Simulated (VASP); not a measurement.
# Sc (Fd-3m) in VASP: further runs

The runs below take Sc through electric field gradients, with PBE.

Program: VASP 6.6.1. These are calculated values, not measurements. Logs are shortened: lines on timing, memory, paths and dates and some standing lists are left out, and cuts for length are marked.

**1. The cell of the first run**

It takes space group Fd-3m (No. 227, cubic). The conventional cell has a = 6.459 Å, b = 6.459 Å, c = 6.459 Å, α = 90.00°, β = 90.00°, γ = 90.00°. Within 3.7 Å of Sc (site symmetry -43m) lie 4 Sc at 2.80 Å.

This isn't the form of Sc at room conditions, which is hcp.

**2. Electric field gradients, PBE**

Input file INCAR:

```
  PREC = Accurate
  ENCUT = 520
  EDIFF = 1E-8
  ISMEAR = -1
  SIGMA = 0.03
  LREAL = F
  LASPH = T
  NELM = 60
  ALGO = Normal
  ISIF = 2
  LWAVE = F
  LCHARG = F
  GGA = PE
  LEFG = T
  NBANDS = 18
```

Input file KPOINTS:

```
regular mesh
0
Gamma
  10 10 10
```

Input file POSCAR:

```
Sc
1.0
    0.0000000000      3.2297234870      3.2297234870
    3.2297234870      0.0000000000      3.2297234870
    3.2297234870      3.2297234870      0.0000000000
Sc
2
Direct
    0.0000000000      0.0000000000      0.0000000000
    0.2500000000      0.2500000000      0.2500000000
```

Potentials or basis: VASP PAW PBE potentials, release 64 (Sc_sv).

Command:

```
$ cat potpaw_PBE.64/Sc_sv/POTCAR > POTCAR
$ mpirun -np 1 vasp_std > vasp.out
```

OUTCAR:

```text
PREC = Accurate
   ENCUT = 520
   EDIFF = 1E-8
   ISMEAR = -1
   LREAL = F
   LASPH = T
   NELM = 60
   ISIF = 2
   GGA = PE

 ion  position               nearest neighbor table
   1  0.000  0.000  0.000-   2 2.80   2 2.80   2 2.80   2 2.80
   2  0.250  0.250  0.250-   1 2.80   1 2.80   1 2.80   1 2.80

  LATTYP: Found a face centered cubic cell.
 ALAT       =     6.4594469740

  Lattice vectors:

 A1 = (   0.0000000000,   3.2297234870,   3.2297234870)
 A2 = (   3.2297234870,   0.0000000000,   3.2297234870)
 A3 = (   3.2297234870,   3.2297234870,   0.0000000000)

Analysis of symmetry for initial positions (statically):
=====================================================================
 Subroutine PRICEL returns:
 Original cell was already a primitive cell.

 Routine SETGRP: Setting up the symmetry group for a
 face centered cubic supercell.

 Subroutine GETGRP returns: Found 48 space group operations
 (whereof 24 operations were pure point group operations)
 out of a pool of 48 trial point group operations.

The static configuration has the point symmetry T_d .
 The point group associated with its full space group is O_h .

Analysis of symmetry for dynamics (positions and initial velocities):
=====================================================================
 Subroutine PRICEL returns:
 Original cell was already a primitive cell.

 Routine SETGRP: Setting up the symmetry group for a
 face centered cubic supercell.

 Subroutine GETGRP returns: Found 48 space group operations
 (whereof 24 operations were pure point group operations)
 out of a pool of 48 trial point group operations.

The dynamic configuration has the point symmetry T_d .
 The point group associated with its full space group is O_h .

 Subroutine INISYM returns: Found 48 space group operations
 (whereof 24 operations are pure point group operations),
 and found     1 'primitive' translations

----------------------------------------------------------------------------------------

                                     Primitive cell

  volume of cell :      67.3792

  direct lattice vectors                    reciprocal lattice vectors
     0.000000000  3.229723487  3.229723487    -0.154812015  0.154812015  0.154812015
     3.229723487  0.000000000  3.229723487     0.154812015 -0.154812015  0.154812015
     3.229723487  3.229723487  0.000000000     0.154812015  0.154812015 -0.154812015

  length of vectors
     4.567518758  4.567518758  4.567518758     0.268142275  0.268142275  0.268142275

  position of ions in fractional coordinates (direct lattice)
     0.000000000  0.000000000  0.000000000
     0.250000000  0.250000000  0.250000000

  ion indices of the primitive-cell ions
   primitive index   ion index
                 1           1
                 2           2

----------------------------------------------------------------------------------------

 KPOINTS: regular mesh

Automatic generation of k-mesh.
 Grid dimensions read from file:
 generate k-points for:   10   10   10

 Generating k-lattice:

  Cartesian coordinates                     Fractional coordinates (reciprocal lattice)
    -0.015481201  0.015481201  0.015481201     0.100000000  0.000000000  0.000000000
     0.015481201 -0.015481201  0.015481201     0.000000000  0.100000000  0.000000000
     0.015481201  0.015481201 -0.015481201     0.000000000  0.000000000  0.100000000

  Length of vectors
     0.026814228  0.026814228  0.026814228

  Shift w.r.t. Gamma in fractional coordinates (k-lattice)
     0.000000000  0.000000000  0.000000000

 Subroutine IBZKPT returns following result:
 ===========================================

 Found     47 irreducible k-points:

 Following reciprocal coordinates:
            Coordinates               Weight
  0.000000  0.000000  0.000000      1.000000
  0.100000  0.000000  0.000000      8.000000
  0.200000  0.000000  0.000000      8.000000
  0.300000  0.000000  0.000000      8.000000
  0.400000  0.000000  0.000000      8.000000
  0.500000  0.000000  0.000000      4.000000
[... 16 lines left out ...]
  0.300000  0.300000  0.000000      6.000000
  0.400000  0.300000  0.000000     24.000000
 [... further k-points ...]
   k-points           NKPTS =     47   k-points in BZ     NKDIM =     47   number of bands    NBANDS=     18
   number of dos      NEDOS =    301   number of ions     NIONS =      2
   total plane-waves  NPLWV =  46656
   dimension x,y,z NGX =    36 NGY =   36 NGZ =   36
   dimension x,y,z NGXF=    72 NGYF=   72 NGZF=   72
   ions per type =               2
   NGX,Y,Z   is equivalent  to a cutoff of  13.10, 13.10, 13.10 a.u.
   NGXF,Y,Z  is equivalent  to a cutoff of  26.21, 26.21, 26.21 a.u.
 SYSTEM =  unknown system
   PREC   = accura    normal or accurate (medium, high low for compatibility)
   ISTART =      0    job   : 0-new  1-cont  2-samecut
   ICHARG =      2    charge: 1-file 2-atom 10-const
   ISPIN  =      1    spin polarized calculation?
   LNONCOLLINEAR =      F non collinear calculations
   LSORBIT =      F    spin-orbit coupling
   LASPH  =      T    aspherical Exc in radial PAW
   ENCUT  =  520.0 eV  38.22 Ry    6.18 a.u.   8.49  8.49  8.49*2*pi/ulx,y,z
   NELM   =     60;   NELMIN=  2; NELMDL= -5     # of ELM steps
   EDIFF  = 0.1E-07   stopping-criterion for ELM
   LREAL  =      F    real-space projection
   EDIFFG = 0.1E-06   stopping-criterion for IOM
   NSW    =      0    number of steps for IOM
   IBRION =     -1    ionic relax: 0-MD 1-quasi-New 2-CG
   NFREE  =      0    steps in history (QN), initial steepest desc. (CG)
   ISIF   =      2    stress and relaxation
   ISYM   =      2    0-nonsym 1-usesym 2-fastsym
   POTIM  = 0.5000    time-step for ionic-motion
   TEBEG  =    0.0;   TEEND  =   0.0 temperature during run
   PSTRESS=    0.0 pullay stress
   NELECT =      22.0000    total number of electrons
   NUPDOWN=      -1.0000    fix difference up-down
   EMIN   =  10.00;   EMAX   =-10.00  energy-range for DOS
   EFERMI =   0.00;   METHOD = LEGACY
   ISMEAR =    -1;   SIGMA  =   0.03  broadening in eV -4-tet -1-fermi 0-gaus
   EFERMI_NEDOS =   21; number of points for ismear=-14 and -15
   IALGO  =     38    algorithm
   IMIX   =      4    mixing-type and parameters
     AMIX     =   0.40;   BMIX     =  1.00
     AMIX_MAG =   1.60;   BMIX_MAG =  1.00
  volume/ion in A,a.u.               =      33.69       227.35
  Fermi-wavevector in a.u.,A,eV,Ry     =   1.127302  2.130292 17.290426  1.270810
  Thomas-Fermi vector in A             =   2.263988
   LORBIT       =      0    0 simple, 1 ext, 2 COOP (PROOUT), +10 PAW based schemes
   GGA     = PE    functional components
   LHFCALC =     F    Hartree Fock is set to
   AEXX    =    0.0000 exact exchange contribution
   IVDW    =     0    specifies the selected vdW correction
   LEPSILON=     F    determine dielectric tensor
   LRPA    =     F    only Hartree local field effects (RPA)
 non-spin polarized calculation
  energy-cutoff  :      520.00
  volume of cell :       67.38
 maximum number of plane-waves:      1840
 NGX is ok and might be reduce to    36
   NGX = 17   NGY = 17   NGZ = 17

 number of electron      22.0000002 magnetization

 Free energy of the ion-electron system (eV)
  ---------------------------------------------------
  ext. energy  EPLUGINS =         0.00000000
  ---------------------------------------------------
  free energy    TOTEN  =        -8.52732863 eV

  energy without entropy =       -8.51285404  energy(sigma->0) =       -8.52009133

 E-fermi :   1.8819     XC(G=0):  -8.4882

 val. band max:        1.8608577373   @ k =   0.0000   0.0000   0.0000
 cond. band min:       1.8902838874   @ k =   0.5000   0.1000   0.0000
 fundamental gap:      0.0294261501
 Fermi energy:         1.8818711616

 k-point     1 :       0.0000    0.0000    0.0000
  band No.  band energies     occupation
      1     -48.0776      2.00000
      2     -47.8467      2.00000
      3     -26.8516      2.00000
      4     -26.8516      2.00000
      5     -26.8516      2.00000
      6     -26.4385      2.00000
[... 10 lines left out ...]
     17       3.4768      0.00000
     18       5.3504      0.00000

 k-point     2 :       0.1000    0.0000    0.0000
  band No.  band energies     occupation
      1     -48.0735      2.00000
      2     -47.8510      2.00000
      3     -26.8566      2.00000
      4     -26.8566      2.00000
      5     -26.8513      2.00000
      6     -26.4399      2.00000
[... 10 lines left out ...]
     17       3.4681      0.00000
     18       5.3411      0.00000

 k-point     3 :       0.2000    0.0000    0.0000
  band No.  band energies     occupation
      1     -48.0617      2.00000
      2     -47.8629      2.00000
      3     -26.8691      2.00000
      4     -26.8691      2.00000
      5     -26.8505      2.00000
      6     -26.4432      2.00000
[... 10 lines left out ...]
     17       3.4967      0.00000
     18       5.3042      0.00000

 k-point     4 :       0.3000    0.0000    0.0000
  band No.  band energies     occupation
      1     -48.0448      2.00000
      2     -47.8800      2.00000
      3     -26.8837      2.00000
      4     -26.8837      2.00000
      5     -26.8499      2.00000
      6     -26.4469      2.00000
[... 10 lines left out ...]
     17       3.6716      0.00000
     18       5.2177      0.00000

 k-point     5 :       0.4000    0.0000    0.0000
  band No.  band energies     occupation
      1     -48.0279      2.00000
      2     -47.8970      2.00000
      3     -26.8948      2.00000
      4     -26.8948      2.00000
      5     -26.8496      2.00000
      6     -26.4496      2.00000
[... 10 lines left out ...]
     17       3.9544      0.00000
     18       5.0749      0.00000

 k-point     6 :       0.5000    0.0000    0.0000
  band No.  band energies     occupation
      1     -48.0202      2.00000
      2     -47.9048      2.00000
      3     -26.8989      2.00000
      4     -26.8989      2.00000
      5     -26.8496      2.00000
      6     -26.4505      2.00000
[... 307 lines left out ...]
 k-point    21 :      -0.3000    0.2000    0.0000
  band No.  band energies     occupation
      1     -48.0202      2.00000
      2     -47.9048      2.00000
      3     -26.9358      2.00000
      4     -26.8990      2.00000
      5     -26.7924      2.00000
      6     -26.5036      2.00000
[... 10 lines left out ...]
     17       4.1452      0.00000
     18       4.5394      0.00000

 k-point    22 :      -0.2000    0.2000    0.0000
  band No.  band energies     occupation
      1     -48.0380      2.00000
      2     -47.8869      2.00000
      3     -26.9180      2.00000
      4     -26.8843      2.00000
      5     -26.8144      2.00000
      6     -26.4808      2.00000
[... 10 lines left out ...]
     17       3.8377      0.00000
     18       4.8113      0.00000

 k-point    23 :       0.3000    0.3000    0.0000
  band No.  band energies     occupation
      1     -48.0303      2.00000
      2     -47.8946      2.00000
      3     -26.9178      2.00000
      4     -26.9178      2.00000
      5     -26.7699      2.00000
      6     -26.5286      2.00000
[... 10 lines left out ...]
     17       3.8346      0.00000
     18       4.5886      0.00000

 k-point    24 :       0.4000    0.3000    0.0000
  band No.  band energies     occupation
      1     -48.0137      2.00000
      2     -47.9114      2.00000
      3     -26.9321      2.00000
      4     -26.9283      2.00000
      5     -26.7452      2.00000
      6     -26.5543      2.00000
[... 10 lines left out ...]
     17       4.0411      0.00000
     18       4.4519      0.00000

 [... further k-points ...]

------------------------ aborting loop because EDIFF is reached ----------------------------------------

  FORCE on cell =-STRESS in cart. coord.  units (eV):
  Direction    XX          YY          ZZ          XY          YZ          ZX
  --------------------------------------------------------------------------------------
  -------------------------------------------------------------------------------------
  Total        0.0059460      0.0059460      0.0059460      0.0000000      0.0000000     -0.0000000
  in kB        0.1413874      0.1413874      0.1413874      0.0000000      0.0000000     -0.0000000
  external PRESSURE =       0.1413874 kB  Pullay stress =       0.0000000 kB

 VOLUME and BASIS-vectors are now :
 -----------------------------------------------------------------------------
  energy-cutoff  :      520.00
  volume of cell :       67.38
      direct lattice vectors                 reciprocal lattice vectors
     0.000000000  3.229723487  3.229723487    -0.154812015  0.154812015  0.154812015
     3.229723487  0.000000000  3.229723487     0.154812015 -0.154812015  0.154812015
     3.229723487  3.229723487  0.000000000     0.154812015  0.154812015 -0.154812015

 POSITION                                       TOTAL-FORCE (eV/Angst)
 -----------------------------------------------------------------------------------
      0.00000      0.00000      0.00000        -0.000000     -0.000000     -0.000000
      1.61486      1.61486      1.61486         0.000000      0.000000      0.000000
 -----------------------------------------------------------------------------------
    total drift:                                0.000000      0.000000      0.000000

  FREE ENERGIE OF THE ION-ELECTRON SYSTEM (eV)
  ---------------------------------------------------
  free  energy   TOTEN  =        -8.5273286344 eV

  energy  without entropy=       -8.5128540352  energy(sigma->0) =       -8.52009133

 Electric field gradients (V/A^2)
---------------------------------------------------------------------
 ion       V_xx      V_yy      V_zz      V_xy      V_xz      V_yz
---------------------------------------------------------------------
   1       0.000    -0.000     0.000     0.000     0.000     0.000
   2       0.000    -0.000     0.000     0.000     0.000     0.000
---------------------------------------------------------------------

 Electric field gradients after diagonalization (V/A^2)
 (convention: |V_zz| > |V_xx| > |V_yy|)
----------------------------------------------------------------------
 ion       V_xx      V_yy      V_zz     asymmetry (V_yy - V_xx)/ V_zz
----------------------------------------------------------------------
   1      -0.000    -0.000     0.000       0.000
   2      -0.000    -0.000     0.000       0.000
----------------------------------------------------------------------

           NMR quadrupolar parameters

 Cq : quadrupolar parameter    Cq=e*Q*V_zz/h
 eta: asymmetry parameters     (V_yy - V_xx)/ V_zz
 Q  : nuclear electric quadrupole moment in mb (millibarn)
----------------------------------------------------------------------
 ion       Cq(MHz)       eta       Q (mb)
----------------------------------------------------------------------
   1       0.000       0.000       1.000
   2       0.000       0.000       1.000
----------------------------------------------------------------------
```

Run time: 81 s. Hardware: 1 thread of Intel Xeon 8259CL, shared host; peak memory 0.22 GiB.

Results:

```
Free energy                             : -8.5273 eV
Pressure                                : 0.0 GPa
Band gap on the k mesh                  : zero (bands 11 and 12 overlap by 0.55 eV)
Largest electric field gradient by atom : zero within the noise of the run
```

Levels at points of the mesh, in eV from the Fermi level:
```tsv
k point	band 8	band 9	band 10	band 11	band 12	band 13	band 14	band 15
(0.00, 0.00, 0.00)	-28.32	-4.11	-0.02	-0.02	0.21	0.21	0.21	1.59
(0.50, 0.00, 0.00)	-28.27	-1.86	-1.00	-0.06	-0.06	0.33	0.33	0.41
(0.50, 0.50, 0.00)	-28.22	-1.07	-1.07	-0.22	-0.22	0.44	0.44	1.65
```

(Continued in part 2 of 2.)
